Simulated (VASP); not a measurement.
# P in VASP: notebook

Runs on P. Level: PBEsol. Tasks: single point, relaxation of cell and atoms.

Everything below comes from runs of VASP 6.6.1. Logs are shortened: lines on timing, memory, paths and dates and some standing lists are left out, and cuts for length are marked.

### 1 The cell of the first run

It takes space group R-3m (No. 166, trigonal). The conventional cell has a = 3.418 Å, b = 3.418 Å, c = 4.214 Å, α = 90.00°, β = 90.00°, γ = 120.00°. P (site symmetry -3m) has 6 P at 2.42 Å within 3.2 Å.

This isn't the form of P at room conditions, which is orthorhombic.

### 2 Single point, PBEsol

INCAR

```
SYSTEM = P
  PREC = Accurate
  ENCUT = 500
  EDIFF = 1E-6
  ISMEAR = 0
  SIGMA = 0.1
  LREAL = .False.
  LASPH = .True.
  NELM = 120
  ALGO = Normal
  ISIF = 2
  LWAVE = .False.
  LCHARG = .True.
  GGA = PS
  LELF = .True.
  LVHAR = .True.
  NBANDS = 8
  GGA_COMPAT = .False.
```

KPOINTS

```
regular mesh
0
Gamma
  6 6 6
  0 0 0
```

POSCAR

```
P
1.0
    1.7090534294      0.9867224575      1.4046128327
   -1.7090534294      0.9867224575      1.4046128327
    0.0000000000     -1.9734449150      1.4046128327
P
1
Direct
    0.0000000000      0.0000000000      0.0000000000
```

Potentials or basis: VASP PAW PBE potentials, release 64 (P).

Command:

```console
cat potpaw_PBE.64/P/POTCAR > POTCAR
mpirun -np 1 vasp_std > vasp.out
```

OUTCAR:

```text
SYSTEM = P
   PREC = Accurate
   ENCUT = 500
   EDIFF = 1E-6
   ISMEAR = 0
   LREAL = .False.
   LASPH = .True.
   NELM = 120
   ISIF = 2
   GGA = PS

 ion  position               nearest neighbor table
   1  0.000  0.000  0.000-

  LATTYP: Found a trigonal (rhomboedric) cell.
 ALAT       =     2.4222762110
 COS(alpha) =     0.0043792305

  Lattice vectors:

 A1 = (   1.7090534294,   0.9867224575,   1.4046128327)
 A2 = (  -1.7090534294,   0.9867224575,   1.4046128327)
 A3 = (   0.0000000000,  -1.9734449150,   1.4046128327)

Analysis of symmetry for initial positions (statically):
=====================================================================
 Subroutine PRICEL returns:
 Original cell was already a primitive cell.

 Routine SETGRP: Setting up the symmetry group for a
 trigonal (rhombohedral) supercell.

 Subroutine GETGRP returns: Found 12 space group operations
 (whereof 12 operations were pure point group operations)
 out of a pool of 12 trial point group operations.

The static configuration has the point symmetry D_3d.

Analysis of symmetry for dynamics (positions and initial velocities):
=====================================================================
 Subroutine PRICEL returns:
 Original cell was already a primitive cell.

 Routine SETGRP: Setting up the symmetry group for a
 trigonal (rhombohedral) supercell.

 Subroutine GETGRP returns: Found 12 space group operations
 (whereof 12 operations were pure point group operations)
 out of a pool of 12 trial point group operations.

The dynamic configuration has the point symmetry D_3d.

 Subroutine INISYM returns: Found 12 space group operations
 (whereof 12 operations are pure point group operations),
 and found     1 'primitive' translations

----------------------------------------------------------------------------------------

                                     Primitive cell

  volume of cell :      14.2121

  direct lattice vectors                    reciprocal lattice vectors
     1.709053429  0.986722457  1.404612833     0.292559607  0.168909368  0.237313319
[... 75 lines left out ...]
   PREC   = accura    normal or accurate (medium, high low for compatibility)
   ISTART =      0    job   : 0-new  1-cont  2-samecut
   ICHARG =      2    charge: 1-file 2-atom 10-const
   ISPIN  =      1    spin polarized calculation?
   LNONCOLLINEAR =      F non collinear calculations
   LSORBIT =      F    spin-orbit coupling
   LASPH  =      T    aspherical Exc in radial PAW
   ENCUT  =  500.0 eV  36.75 Ry    6.06 a.u.   4.42  4.42  4.42*2*pi/ulx,y,z
   NELM   =    120;   NELMIN=  2; NELMDL= -5     # of ELM steps
   EDIFF  = 0.1E-05   stopping-criterion for ELM
   LREAL  =      F    real-space projection
   EDIFFG = 0.1E-04   stopping-criterion for IOM
   NSW    =      0    number of steps for IOM
   IBRION =     -1    ionic relax: 0-MD 1-quasi-New 2-CG
   NFREE  =      0    steps in history (QN), initial steepest desc. (CG)
   ISIF   =      2    stress and relaxation
   ISYM   =      2    0-nonsym 1-usesym 2-fastsym
   POTIM  = 0.5000    time-step for ionic-motion
   TEBEG  =    0.0;   TEEND  =   0.0 temperature during run
   PSTRESS=    0.0 pullay stress
   NELECT =       5.0000    total number of electrons
   NUPDOWN=      -1.0000    fix difference up-down
   EMIN   =  10.00;   EMAX   =-10.00  energy-range for DOS
   EFERMI =   0.00;   METHOD = LEGACY
   ISMEAR =     0;   SIGMA  =   0.10  broadening in eV -4-tet -1-fermi 0-gaus
   EFERMI_NEDOS =   21; number of points for ismear=-14 and -15
   IALGO  =     38    algorithm
   IMIX   =      4    mixing-type and parameters
     AMIX     =   0.40;   BMIX     =  1.00
     AMIX_MAG =   1.60;   BMIX_MAG =  1.00
  volume/ion in A,a.u.               =      14.21        95.91
  Fermi-wavevector in a.u.,A,eV,Ry     =   1.155701  2.183957 18.172537  1.335644
  Thomas-Fermi vector in A             =   2.292327
   LORBIT       =      0    0 simple, 1 ext, 2 COOP (PROOUT), +10 PAW based schemes
   GGA     = PS    functional components
   LHFCALC =     F    Hartree Fock is set to
   AEXX    =    0.0000 exact exchange contribution
   IVDW    =     0    specifies the selected vdW correction
   LEPSILON=     F    determine dielectric tensor
   LRPA    =     F    only Hartree local field effects (RPA)
 non-spin polarized calculation
 Gauss-broadening in eV      SIGMA  =   0.10
  energy-cutoff  :      500.00
  volume of cell :       14.21
 maximum number of plane-waves:       380
 NGX is ok and might be reduce to    18
   NGX =  9   NGY =  9   NGZ =  9

 number of electron       4.9999998 magnetization

 Free energy of the ion-electron system (eV)
  ---------------------------------------------------
  ext. energy  EPLUGINS =         0.00000000
  ---------------------------------------------------
  free energy    TOTEN  =        -5.79494612 eV

  energy without entropy =       -5.79095880  energy(sigma->0) =       -5.79295246

 E-fermi :  10.1257     XC(G=0): -11.4769

 val. band max:       10.1249480886   @ k =  -0.1667   0.1667   0.1667
 cond. band min:      10.1604373886   @ k =   0.1667   0.1667   0.1667
 fundamental gap:      0.0354893000
 Fermi energy:        10.1257033097

 k-point     1 :       0.0000    0.0000    0.0000
  band No.  band energies     occupation
      1      -6.8114      2.00000
      2      15.0763      0.00000
      3      15.0763      0.00000
      4      15.1274      0.00000
      5      16.7550      0.00000
      6      16.7550      0.00000
      7      24.3132      0.00000
      8      34.7649      0.00000
[... 243 lines left out ...]
 k-point    24 :      -0.3333    0.5000    0.1667
  band No.  band energies     occupation
      1       0.8565      2.00000
      2       3.7765      2.00000
      3       8.4497      2.00000
      4      13.9203      0.00000
      5      15.8983      0.00000
      6      20.9465      0.00000
      7      24.6961      0.00000
      8      30.3594      0.00000

 [... further k-points ...]
[... 5 lines left out ...]
  --------------------------------------------------------------------------------------
  -------------------------------------------------------------------------------------
  Total        0.0118592      0.0118592     -0.0224682      0.0000000      0.0000000     -0.0000000
  in kB        1.3369309      1.3369309     -2.5329153      0.0000000      0.0000000     -0.0000000
  external PRESSURE =       0.0469822 kB  Pullay stress =       0.0000000 kB

 VOLUME and BASIS-vectors are now :
 -----------------------------------------------------------------------------
  energy-cutoff  :      500.00
  volume of cell :       14.21
      direct lattice vectors                 reciprocal lattice vectors
     1.709053429  0.986722457  1.404612833     0.292559607  0.168909368  0.237313319
    -1.709053429  0.986722457  1.404612833    -0.292559607  0.168909368  0.237313319
     0.000000000 -1.973444915  1.404612833     0.000000000 -0.337818736  0.237313319

 POSITION                                       TOTAL-FORCE (eV/Angst)
 -----------------------------------------------------------------------------------
      0.00000      0.00000      0.00000         0.000000      0.000000     -0.000000
 -----------------------------------------------------------------------------------
    total drift:                                0.000000     -0.000000     -0.000000

  FREE ENERGIE OF THE ION-ELECTRON SYSTEM (eV)
  ---------------------------------------------------
  free  energy   TOTEN  =        -5.7949461176 eV

  energy  without entropy=       -5.7909587983  energy(sigma->0) =       -5.79295246
```

Wall time 5.6 s (1 thread of AMD EPYC 7R43 (Zen 3), shared host); peak memory 0.08 GiB.

Results:

```
Free energy            : -5.7949 eV
Pressure               : 0.0 GPa
Band gap on the k mesh : zero (an odd number of electrons rules out a gap without spin polarisation)
```

Caveat: the k points lie up to 0.43 Å⁻¹ apart, too coarse for converged energies and pressures of a metal; the PAW data sets were made with another functional, which shifts forces and pressure a little.

### 3 Single point, PBEsol

INCAR

```
PREC = Accurate
ENCUT = 500
EDIFF = 1E-6
ISMEAR = 0
SIGMA = 0.1
LREAL = False
LASPH = True
NELM = 120
ALGO = Normal
ISIF = 2
LWAVE = False
LCHARG = False
GGA = PS
NBANDS = 8
GGA_COMPAT = False
```

KPOINTS

```
regular mesh
0
Gamma
  8 8 8
```

POSCAR

```
P
1.0
    2.4222762110      0.0000000000      0.0000000000
    0.0000000000      2.4222762110      0.0000000000
    0.0000000000      0.0000000000      2.4222762110
P
1
Direct
    0.0000000000      0.0000000000      0.0000000000
```

Potentials or basis: VASP PAW PBE potentials, release 64 (P).

Command:

```console
cat potpaw_PBE.64/P/POTCAR > POTCAR
mpirun -np 1 vasp_std > vasp.out
```

It took 5.8 s on 1 thread of AMD EPYC 7R43 (Zen 3), shared host; peak memory 0.08 GiB.

Results (log left out):

```
Free energy            : -5.7447 eV
Pressure               : -0.2 GPa
Band gap on the k mesh : zero (an odd number of electrons rules out a gap without spin polarisation)
```

Levels at points of the mesh, in eV from the Fermi level:
| k point | band 1 | band 2 | band 3 | band 4 | band 5 | band 6 | band 7 |
| --- | --- | --- | --- | --- | --- | --- | --- |
| (0.00, 0.00, 0.00) | -16.66 | 5.24 | 5.24 | 5.24 | 6.90 | 6.90 | 14.46 |
| (0.50, 0.00, 0.00) | -12.19 | -8.83 | 8.17 | 8.17 | 9.55 | 14.57 | 14.57 |
| (0.50, 0.50, 0.00) | -7.34 | -5.30 | -5.30 | 0.83 | 10.89 | 17.20 | 17.20 |
| (0.50, 0.50, 0.50) | -2.10 | -2.10 | -2.10 | -1.25 | 4.65 | 4.65 | 4.65 |

Caveat: the PAW data sets were made with another functional, which shifts forces and pressure a little.

### 4 Relaxation of cell and atoms, PBEsol

INCAR

```
SYSTEM = P
  PREC = Accurate
  ENCUT = 500
  EDIFF = 1E-7
  ISMEAR = 0
  SIGMA = 0.1
  LREAL = .False.
  LASPH = .True.
  NELM = 120
  ALGO = Normal
  ISIF = 3
  LWAVE = .False.
  LCHARG = .False.
  GGA = PS
  IBRION = 2
  NSW = 90
  EDIFFG = -0.04
  GGA_COMPAT = .False.
  NELMIN = 4
```

KPOINTS

```
Automatic mesh
0
Gamma
  8 8 8
  0 0 0
```

POSCAR is that of step 3.

Command:

```console
cat potpaw_PBE.64/P/POTCAR > POTCAR
mpirun -np 1 vasp_std > vasp.out
```

Wall time 4.6 s (1 thread of AMD EPYC 7R43 (Zen 3), shared host); peak memory 0.08 GiB.

It converged, with:

```yaml
Free_energy: -5.7447 eV
Pressure_after_relaxing: -0.2 GPa
Band_gap_on_the_k_mesh: zero (an odd number of electrons rules out a gap without spin polarisation)
```

Final structure:
```
P
1.0
     2.42228    0.00000    0.00000
     0.00000    2.42228    0.00000
     0.00000    0.00000    2.42228
P
1
Direct
  0.00000 0.00000 0.00000
```

Levels at points of the mesh, in eV from the Fermi level:
```
           k point  band 1  band 2  band 3  band 4  band 5  band 6
(0.00, 0.00, 0.00)  -16.66    5.24    5.24    5.24    6.90    6.90
(0.50, 0.00, 0.00)  -12.19   -8.83    8.17    8.17    9.55   14.57
(0.50, 0.50, 0.00)   -7.34   -5.30   -5.30    0.83   10.89   17.20
(0.50, 0.50, 0.50)   -2.10   -2.10   -2.10   -1.25    4.65    4.65
```

Caveat: the relaxation stopped at its first step, so nothing moved; the PAW data sets were made with another functional, which shifts forces and pressure a little.

### 5 The runs side by side

```tsv
task	cell	k mesh	gap on the mesh (eV)	pressure (GPa)
single point	a = 2.422 Å, angles 89.7°, 1 atom	6 × 6 × 6	none	0.0
single point	a = 2.422 Å, 1 atom	8 × 8 × 8	none	-0.2
relaxation of cell and atoms	relaxed from a = 2.422 Å, 1 atom	8 × 8 × 8	none	-0.2
```

Alike in all rows: level PBEsol; potentials or basis VASP PAW PBE potentials, release 64 (P); no spin polarisation; cutoff (eV) 500; smearing gaussian 0.1 eV.

Caveats: some runs use coarse meshes; the PAW data sets were made with another functional, which shifts forces and pressure a little; the relaxation stopped at its first step, so nothing moved (at least some runs).

Absolute energies hang on the potentials; compare differences alone.
